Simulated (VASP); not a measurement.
# Pt (Fm-3m) in VASP: a series of runs

Runs on Pt. Level: PBE. Tasks: single point.

All numbers are computed with VASP 6.6.1; they aren't measurements. Logs are shortened: lines on timing, memory, paths and dates and some standing lists are left out, and cuts for length are marked.

### 1 The cell of the first run

It takes space group Fm-3m (No. 225, cubic). The conventional cell has a = 3.920 Å, b = 3.920 Å, c = 3.920 Å, α = 90.00°, β = 90.00°, γ = 90.00°. Pt (site symmetry m-3m) has 12 Pt at 2.77 Å within 3.7 Å.

### 2 Single point, PBE

INCAR

```
SYSTEM = Pt
ALGO = Normal ; EDIFF = 1E-6
ENCUT = 500 ; GGA = PE
GGA_COMPAT = .FALSE. ; ISIF = 2
ISMEAR = 0 ; LASPH = .TRUE.
LCHARG = .FALSE. ; LREAL = .FALSE.
LWAVE = .FALSE. ; NBANDS = 11
NELM = 120 ; PREC = Accurate
SIGMA = 0.1
```

KPOINTS

```
k-points
0
G
  8 8 8
  0 0 0
```

POSCAR

```
Pt
1.0
    0.0000000000      1.9600000000      1.9600000000
    1.9600000000      0.0000000000      1.9600000000
    1.9600000000      1.9600000000      0.0000000000
Pt
1
Direct
    0.0000000000      0.0000000000      0.0000000000
```

Potentials or basis: VASP PAW PBE potentials, release 64 (Pt).

Started as:

```bash
$ cat potpaw_PBE.64/Pt/POTCAR > POTCAR
$ mpirun -np 1 vasp_std > vasp.out
```

OUTCAR:

```text
SYSTEM = Pt
   EDIFF = 1E-6
   ENCUT = 500
   GGA = PE
   ISIF = 2
   ISMEAR = 0
   LASPH = .TRUE.
   LREAL = .FALSE.
   NELM = 120
   PREC = Accurate

 ion  position               nearest neighbor table
   1  0.000  0.000  0.000-

  LATTYP: Found a face centered cubic cell.
 ALAT       =     3.9200000000

  Lattice vectors:

 A1 = (   0.0000000000,   1.9600000000,   1.9600000000)
 A2 = (   1.9600000000,   0.0000000000,   1.9600000000)
 A3 = (   1.9600000000,   1.9600000000,   0.0000000000)

Analysis of symmetry for initial positions (statically):
=====================================================================
 Subroutine PRICEL returns:
 Original cell was already a primitive cell.

 Routine SETGRP: Setting up the symmetry group for a
 face centered cubic supercell.

 Subroutine GETGRP returns: Found 48 space group operations
 (whereof 48 operations were pure point group operations)
 out of a pool of 48 trial point group operations.

The static configuration has the point symmetry O_h .

Analysis of symmetry for dynamics (positions and initial velocities):
=====================================================================
 Subroutine PRICEL returns:
 Original cell was already a primitive cell.

 Routine SETGRP: Setting up the symmetry group for a
 face centered cubic supercell.

 Subroutine GETGRP returns: Found 48 space group operations
 (whereof 48 operations were pure point group operations)
 out of a pool of 48 trial point group operations.

The dynamic configuration has the point symmetry O_h .

 Subroutine INISYM returns: Found 48 space group operations
 (whereof 48 operations are pure point group operations),
 and found     1 'primitive' translations

----------------------------------------------------------------------------------------

                                     Primitive cell

  volume of cell :      15.0591

  direct lattice vectors                    reciprocal lattice vectors
     0.000000000  1.960000000  1.960000000    -0.255102041  0.255102041  0.255102041
     1.960000000  0.000000000  1.960000000     0.255102041 -0.255102041  0.255102041
     1.960000000  1.960000000  0.000000000     0.255102041  0.255102041 -0.255102041

  length of vectors
     2.771858582  2.771858582  2.771858582     0.441849696  0.441849696  0.441849696

  position of ions in fractional coordinates (direct lattice)
     0.000000000  0.000000000  0.000000000

  ion indices of the primitive-cell ions
   primitive index   ion index
                 1           1

----------------------------------------------------------------------------------------

 KPOINTS: k-points

Automatic generation of k-mesh.
 Grid dimensions read from file:
 generate k-points for:    8    8    8

 Generating k-lattice:

  Cartesian coordinates                     Fractional coordinates (reciprocal lattice)
    -0.031887755  0.031887755  0.031887755     0.125000000  0.000000000  0.000000000
     0.031887755 -0.031887755  0.031887755     0.000000000  0.125000000  0.000000000
     0.031887755  0.031887755 -0.031887755     0.000000000  0.000000000  0.125000000

  Length of vectors
     0.055231212  0.055231212  0.055231212

  Shift w.r.t. Gamma in fractional coordinates (k-lattice)
     0.000000000  0.000000000  0.000000000

 Subroutine IBZKPT returns following result:
 ===========================================

 Found     29 irreducible k-points:

 Following reciprocal coordinates:
            Coordinates               Weight
  0.000000  0.000000  0.000000      1.000000
  0.125000  0.000000  0.000000      8.000000
  0.250000  0.000000  0.000000      8.000000
  0.375000  0.000000  0.000000      8.000000
  0.500000  0.000000  0.000000      4.000000
  0.125000  0.125000  0.000000      6.000000
[... 16 lines left out ...]
  0.500000  0.250000  0.125000     48.000000
 -0.375000  0.250000  0.125000     24.000000
 [... further k-points ...]
   k-points           NKPTS =     29   k-points in BZ     NKDIM =     29   number of bands    NBANDS=     11
   number of dos      NEDOS =    301   number of ions     NIONS =      1
   total plane-waves  NPLWV =   8000
   dimension x,y,z NGX =    20 NGY =   20 NGZ =   20
   dimension x,y,z NGXF=    40 NGYF=   40 NGZF=   40
   ions per type =               1
   NGX,Y,Z   is equivalent  to a cutoff of  12.00, 12.00, 12.00 a.u.
   NGXF,Y,Z  is equivalent  to a cutoff of  23.99, 23.99, 23.99 a.u.
 SYSTEM =  Pt
   PREC   = accura    normal or accurate (medium, high low for compatibility)
   ISTART =      0    job   : 0-new  1-cont  2-samecut
   ICHARG =      2    charge: 1-file 2-atom 10-const
   ISPIN  =      1    spin polarized calculation?
   LNONCOLLINEAR =      F non collinear calculations
   LSORBIT =      F    spin-orbit coupling
   LASPH  =      T    aspherical Exc in radial PAW
   ENCUT  =  500.0 eV  36.75 Ry    6.06 a.u.   5.05  5.05  5.05*2*pi/ulx,y,z
   NELM   =    120;   NELMIN=  2; NELMDL= -5     # of ELM steps
   EDIFF  = 0.1E-05   stopping-criterion for ELM
   LREAL  =      F    real-space projection
[... 7 lines left out ...]
   TEBEG  =    0.0;   TEEND  =   0.0 temperature during run
   PSTRESS=    0.0 pullay stress
   NELECT =      10.0000    total number of electrons
   NUPDOWN=      -1.0000    fix difference up-down
   EMIN   =  10.00;   EMAX   =-10.00  energy-range for DOS
   EFERMI =   0.00;   METHOD = LEGACY
   ISMEAR =     0;   SIGMA  =   0.10  broadening in eV -4-tet -1-fermi 0-gaus
   EFERMI_NEDOS =   21; number of points for ismear=-14 and -15
   IALGO  =     38    algorithm
   IMIX   =      4    mixing-type and parameters
     AMIX     =   0.40;   BMIX     =  1.00
     AMIX_MAG =   1.60;   BMIX_MAG =  1.00
  volume/ion in A,a.u.               =      15.06       101.62
  Fermi-wavevector in a.u.,A,eV,Ry     =   1.428265  2.699029 27.755077  2.039941
  Thomas-Fermi vector in A             =   2.548345
   LORBIT       =      0    0 simple, 1 ext, 2 COOP (PROOUT), +10 PAW based schemes
   GGA     = PE    functional components
   LHFCALC =     F    Hartree Fock is set to
   AEXX    =    0.0000 exact exchange contribution
   IVDW    =     0    specifies the selected vdW correction
   LEPSILON=     F    determine dielectric tensor
   LRPA    =     F    only Hartree local field effects (RPA)
 non-spin polarized calculation
 Gauss-broadening in eV      SIGMA  =   0.10
  energy-cutoff  :      500.00
  volume of cell :       15.06
 maximum number of plane-waves:       392
   NGX = 11   NGY = 11   NGZ = 11

 number of electron      10.0000001 magnetization

 Free energy of the ion-electron system (eV)
  ---------------------------------------------------
  ext. energy  EPLUGINS =         0.00000000
  ---------------------------------------------------
  free energy    TOTEN  =        -6.07184568 eV

  energy without entropy =       -6.06296219  energy(sigma->0) =       -6.06740394

 E-fermi :  11.2246     XC(G=0): -13.5066

 val. band max:       11.0842531890   @ k =  -0.3750   0.3750   0.0000
 cond. band min:      11.2273570509   @ k =  -0.2500   0.1250   0.0000
 fundamental gap:      0.1431038619
 Fermi energy:        11.2246022209

 k-point     1 :       0.0000    0.0000    0.0000
  band No.  band energies     occupation
      1       1.0603      2.00000
      2       7.4677      2.00000
      3       7.4677      2.00000
      4       7.4677      2.00000
      5       9.6222      2.00000
      6       9.6222      2.00000
      7      25.9338      0.00000
      8      30.9058      0.00000
      9      30.9058      0.00000
     10      30.9058      0.00000
     11      36.2642      0.00000

 k-point     2 :       0.1250    0.0000    0.0000
  band No.  band energies     occupation
      1       1.6719      2.00000
      2       7.2257      2.00000
      3       7.6870      2.00000
      4       7.6870      2.00000
      5       9.5213      2.00000
      6       9.5213      2.00000
      7      26.8266      0.00000
      8      28.4463      0.00000
      9      31.8470      0.00000
     10      31.8470      0.00000
     11      37.5738      0.00000

 k-point     3 :       0.2500    0.0000    0.0000
  band No.  band energies     occupation
      1       3.1062      2.00000
      2       7.1240      2.00000
      3       7.8407      2.00000
      4       7.8407      2.00000
      5       9.8001      2.00000
      6       9.8001      2.00000
      7      24.6048      0.00000
      8      27.6746      0.00000
      9      33.9580      0.00000
     10      33.9580      0.00000
     11      34.8308      0.00000

 k-point     4 :       0.3750    0.0000    0.0000
  band No.  band energies     occupation
      1       3.8946      2.00000
      2       7.5606      2.00000
      3       7.5606      2.00000
      4       8.7914      2.00000
      5      10.7603      2.00000
      6      10.7603      2.00000
      7      20.0785      0.00000
      8      26.1994      0.00000
      9      31.7057      0.00000
     10      31.7057      0.00000
     11      37.7351      0.00000

 k-point     5 :       0.5000    0.0000    0.0000
  band No.  band energies     occupation
      1       3.9387      2.00000
      2       7.4026      2.00000
      3       7.4026      2.00000
      4      10.8155      2.00000
      5      11.2960      0.31297
      6      11.2960      0.31296
      7      17.1239      0.00000
      8      25.5026      0.00000
      9      30.2824      0.00000
     10      30.2824      0.00000
     11      39.7230      0.00000

 k-point     6 :       0.1250    0.1250    0.0000
  band No.  band energies     occupation
      1       1.8803      2.00000
      2       6.9528      2.00000
      3       7.8987      2.00000
      4       7.8987      2.00000
      5       9.0552      2.00000
      6       9.8383      2.00000
      7      27.2026      0.00000
      8      29.4521      0.00000
      9      30.8854      0.00000
     10      30.8854      0.00000
     11      39.0840      0.00000

 k-point     7 :       0.2500    0.1250    0.0000
  band No.  band energies     occupation
      1       3.1074      2.00000
      2       6.5464      2.00000
      3       7.9670      2.00000
      4       8.2595      2.00000
      5       9.1840      2.00000
      6      10.1660      2.00000
      7      26.4291      0.00000
      8      28.4817      0.00000
      9      30.7914      0.00000
     10      31.8854      0.00000
     11      35.6547      0.00000

 k-point     8 :       0.3750    0.1250    0.0000
  band No.  band energies     occupation
      1       4.2546      2.00000
      2       7.0916      2.00000
      3       7.3955      2.00000
      4       8.1143      2.00000
      5      10.8454      2.00000
      6      10.9570      1.99985
      7      21.7876      0.00000
      8      27.3463      0.00000
      9      29.8671      0.00000
     10      31.5931      0.00000
     11      37.3276      0.00000
[... 141 lines left out ...]
 k-point    19 :       0.5000    0.3750    0.0000
  band No.  band energies     occupation
      1       4.5335      2.00000
      2       5.0079      2.00000
      3       9.7072      2.00000
      4      10.5826      2.00000
      5      11.5536      0.00000
      6      14.1293      0.00000
      7      20.1382      0.00000
      8      23.0619      0.00000
      9      24.0316      0.00000
     10      31.9923      0.00000
     11      34.7709      0.00000

 k-point    20 :      -0.3750    0.3750    0.0000
  band No.  band energies     occupation
      1       4.9941      2.00000
      2       5.7899      2.00000
      3       8.4050      2.00000
      4       9.9357      2.00000
      5      11.0843      1.95284
      6      17.0328      0.00000
      7      18.0113      0.00000
      8      21.4009      0.00000
      9      25.9800      0.00000
     10      31.3338      0.00000
     11      37.9893      0.00000

 k-point    21 :       0.5000    0.5000    0.0000
  band No.  band energies     occupation
      1       4.1835      2.00000
      2       4.6373      2.00000
      3      11.2599      0.61806
      4      11.7493      0.00000
      5      11.7493      0.00000
      6      13.0705      0.00000
      7      20.1722      0.00000
      8      22.6916      0.00000
      9      22.6916      0.00000
     10      31.4557      0.00000
     11      34.7352      0.00000

 k-point    22 :       0.3750    0.2500    0.1250
  band No.  band energies     occupation
      1       4.3876      2.00000
      2       6.1497      2.00000
      3       7.4513      2.00000
      4       9.1289      2.00000
      5       9.2146      2.00000
      6      11.2779      0.45095
      7      24.8230      0.00000
      8      27.0488      0.00000
      9      29.2617      0.00000
     10      31.5198      0.00000
     11      35.6049      0.00000

 k-point    23 :       0.5000    0.2500    0.1250
  band No.  band energies     occupation
      1       5.1976      2.00000
      2       6.6491      2.00000
      3       6.9401      2.00000
      4       8.8336      2.00000
      5      10.5177      2.00000
      6      13.1992      0.00000
      7      20.5692      0.00000
      8      25.6979      0.00000
      9      27.5231      0.00000
     10      31.7925      0.00000
     11      35.6044      0.00000

 k-point    24 :      -0.3750    0.2500    0.1250
  band No.  band energies     occupation
      1       5.2175      2.00000
      2       6.4408      2.00000
      3       7.8156      2.00000
      4       8.5685      2.00000
      5      11.0656      1.97545
      6      15.7094      0.00000
      7      16.8047      0.00000
      8      26.0290      0.00000
      9      26.3831      0.00000
     10      30.4679      0.00000
     11      37.4998      0.00000

 [... further k-points ...]

------------------------ aborting loop because EDIFF is reached ----------------------------------------

  FORCE on cell =-STRESS in cart. coord.  units (eV):
  Direction    XX          YY          ZZ          XY          YZ          ZX
  --------------------------------------------------------------------------------------
  -------------------------------------------------------------------------------------
  Total        0.8732489      0.8732489      0.8732489      0.0000000      0.0000000      0.0000000
  in kB       92.9074235     92.9074235     92.9074235      0.0000000      0.0000000      0.0000000
  external PRESSURE =      92.9074235 kB  Pullay stress =       0.0000000 kB

 VOLUME and BASIS-vectors are now :
 -----------------------------------------------------------------------------
  energy-cutoff  :      500.00
  volume of cell :       15.06
      direct lattice vectors                 reciprocal lattice vectors
     0.000000000  1.960000000  1.960000000    -0.255102041  0.255102041  0.255102041
     1.960000000  0.000000000  1.960000000     0.255102041 -0.255102041  0.255102041
     1.960000000  1.960000000  0.000000000     0.255102041  0.255102041 -0.255102041

 POSITION                                       TOTAL-FORCE (eV/Angst)
 -----------------------------------------------------------------------------------
      0.00000      0.00000      0.00000        -0.000000     -0.000000      0.000000
 -----------------------------------------------------------------------------------
    total drift:                                0.000000     -0.000000     -0.000000

  FREE ENERGIE OF THE ION-ELECTRON SYSTEM (eV)
  ---------------------------------------------------
  free  energy   TOTEN  =        -6.0718456798 eV

  energy  without entropy=       -6.0629621904  energy(sigma->0) =       -6.06740394
```

It took 6.1 s on 1 thread of Intel Xeon 8481C, shared host; peak memory 0.12 GiB.

Results:

* Free energy: -6.0718 eV
* Pressure: 9.3 GPa
* Band gap on the k mesh: zero (bands 5 and 6 overlap by 2.23 eV)

Levels at points of the mesh, in eV from the Fermi level:
| k point | band 1 | band 2 | band 3 | band 4 | band 5 | band 6 | band 7 | band 8 | band 9 | band 10 |
| --- | --- | --- | --- | --- | --- | --- | --- | --- | --- | --- |
| (0.00, 0.00, 0.00) | -10.16 | -3.76 | -3.76 | -3.76 | -1.60 | -1.60 | 14.71 | 19.68 | 19.68 | 19.68 |
| (0.50, 0.00, 0.00) | -7.29 | -3.82 | -3.82 | -0.41 | 0.07 | 0.07 | 5.90 | 14.28 | 19.06 | 19.06 |
| (0.50, 0.50, 0.00) | -7.04 | -6.59 | 0.04 | 0.52 | 0.52 | 1.85 | 8.95 | 11.47 | 11.47 | 20.23 |

Caveat: the cell stands under pressure; spin-orbit coupling is left out, which moves the levels of the heavy elements.

### 3 Single point, PBE

This run uses another cell than the first one, of 15.61 Å³/atom.

INCAR

```
SYSTEM = Pt
ALGO = Normal
EDIFF = 1E-6
ENCUT = 500
GGA = PE
GGA_COMPAT = .FALSE.
ISIF = 2
ISMEAR = 0
LASPH = .TRUE.
LCHARG = .FALSE.
LREAL = .FALSE.
LWAVE = .FALSE.
NBANDS = 11
NELM = 120
PREC = Accurate
SIGMA = 0.1
```

KPOINTS is that of step 2.

POSCAR

```
Pt
1.0
    0.0000000000      1.9836070086      1.9836070086
    1.9836070086      0.0000000000      1.9836070086
    1.9836070086      1.9836070086      0.0000000000
Pt
1
Direct
    0.0000000000      0.0000000000      0.0000000000
```

Potentials or basis: VASP PAW PBE potentials, release 64 (Pt).

Started as:

```bash
$ cat potpaw_PBE.64/Pt/POTCAR > POTCAR
$ mpirun -np 1 vasp_std > vasp.out
```

Run time: 4.6 s. Hardware: 1 thread of Intel Xeon 8481C, shared host; peak memory 0.12 GiB.

It converged, with:

```
Free energy            : -6.0866 eV
Pressure               : -0.6 GPa
Band gap on the k mesh : zero (bands 5 and 6 overlap by 2.09 eV)
```

Levels at points of the mesh, in eV from the Fermi level:
```
           k point  band 1  band 2  band 3  band 4  band 5  band 6  band 7  band 8  band 9  band 10
(0.00, 0.00, 0.00)   -9.76   -3.54   -3.54   -3.54   -1.51   -1.51   14.81   19.58   19.58    19.58
(0.50, 0.00, 0.00)   -6.91   -3.60   -3.60   -0.26    0.07    0.07    5.63   14.37   18.81    18.81
(0.50, 0.50, 0.00)   -6.65   -6.22    0.03    0.49    0.49    1.92    8.56   11.36   11.36    19.79
```

Caveat: spin-orbit coupling is left out, which moves the levels of the heavy elements.

The gap in the log of VASP goes by the Fermi energy; the results here count the filled bands.